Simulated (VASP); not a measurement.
Input of a VASP 6.6.1 run:

INCAR

```
SYSTEM = Zn2BF
PREC = Accurate
ENCUT = 600
EDIFF = 1E-6
ISMEAR = 0
SIGMA = 0.15
LREAL = .False.
LASPH = .True.
NELM = 120
ALGO = Normal
ISIF = 2
LWAVE = .False.
LCHARG = .False.
GGA = PE
NBANDS = 25
GGA_COMPAT = .False.
```

KPOINTS

```
Automatic mesh
0
Gamma
  5 5 2
  0 0 0
```

The input POSCAR:

```
Zn2BF
1.0
    2.6944957374      0.0000000000      0.0000000000
    0.0000000000      2.6944957374      0.0000000000
    0.0000000000      0.0000000000      6.3022173384
Zn B F
2 1 1
Direct
    0.5000000000      0.5000000000      0.2737893374
    0.5000000000      0.5000000000      0.7262106626
    0.0000000000      0.0000000000      0.5000000000
    0.0000000000      0.0000000000      0.0000000000
```

Potentials or basis: VASP PAW PBE potentials, release 64 (Zn, B, F).

Launch:

```console
$ cat potpaw_PBE.64/Zn/POTCAR potpaw_PBE.64/B/POTCAR potpaw_PBE.64/F/POTCAR > POTCAR
$ mpirun -np 1 vasp_std > vasp.out
```

(1) Predict the largest force.

(2) Predict the band gap on the k mesh.

Results:

(1) 0.006 eV/Å.

(2) zero (bands 17 and 18 overlap by 1.82 eV).

Caveat: the k points lie up to 0.50 Å⁻¹ apart, too coarse for converged energies and pressures of a metal.

The PBE single point behind this (4 atoms in its input) took 11 s of wall time on one MPI rank of AMD EPYC 9R45 (Zen 5). The host was shared, so the time is rough.
